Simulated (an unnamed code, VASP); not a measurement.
# One calculation of WS2, two programs

```
W S
1.0
     1.46820    0.84767    6.59635
    -1.46820    0.84767    6.59635
     0.00000   -1.69533    6.59635
W S
1 2
Direct
  0.99936 0.99936 0.99936
  0.75549 0.75549 0.75549
  0.57645 0.57645 0.57645
```

Alike in both runs: task single point; functional PBEsol; dispersion D3(BJ); k mesh 12 × 12 × 12; occupations gaussian, width 0.05 eV; no spin polarisation.

|  | VASP | unnamed code |
| --- | --- | --- |
| version | VASP 6.6.1 | unnamed code |
| potentials or method | VASP PAW PBE potentials, release 64 (W_sv, S) | scalar-relativistic, plane waves, PAW |
| plane-wave cutoff (eV) | 520 | 420 |
| valence electrons in the cell | 26 | 26 |

|  | VASP | unnamed code | unnamed code less VASP |
| --- | --- | --- | --- |
| gap on the k mesh at the Fermi level (eV) | 0.78 | 0.78 | -0.004 |
| least direct gap on the mesh (eV) | 1.33 | 1.33 | -0.005 |
| pressure (GPa) | -1.0 | -1.2 | -0.19 |
| traceless stress, the component that is largest in VASP (GPa) | -27.83 | -27.76 | +0.063 |
| rms of the force components (eV/Å) | 1.033 | 1.042 | +0.0085 |

VASP's potentials were made for PBE, not for PBEsol. Atom by atom the forces differ by 0.008 eV/Å (rms over components).

Neither program's run includes spin-orbit coupling.

How long it took:

- unnamed code: 15 s of wall time on 1 thread of an AMD EPYC 7R43 (Zen 3), started by `dft run input.yaml --threads 1 --pin off --max-ram 2560MiB --backend cpu --events-out ev --progress --plain --runs-dir out`.

Each time is that of a single run on a shared host, so it is rough. A time includes anything else that the run computed. The unnamed code was a development build. These times show the scale of the cost.
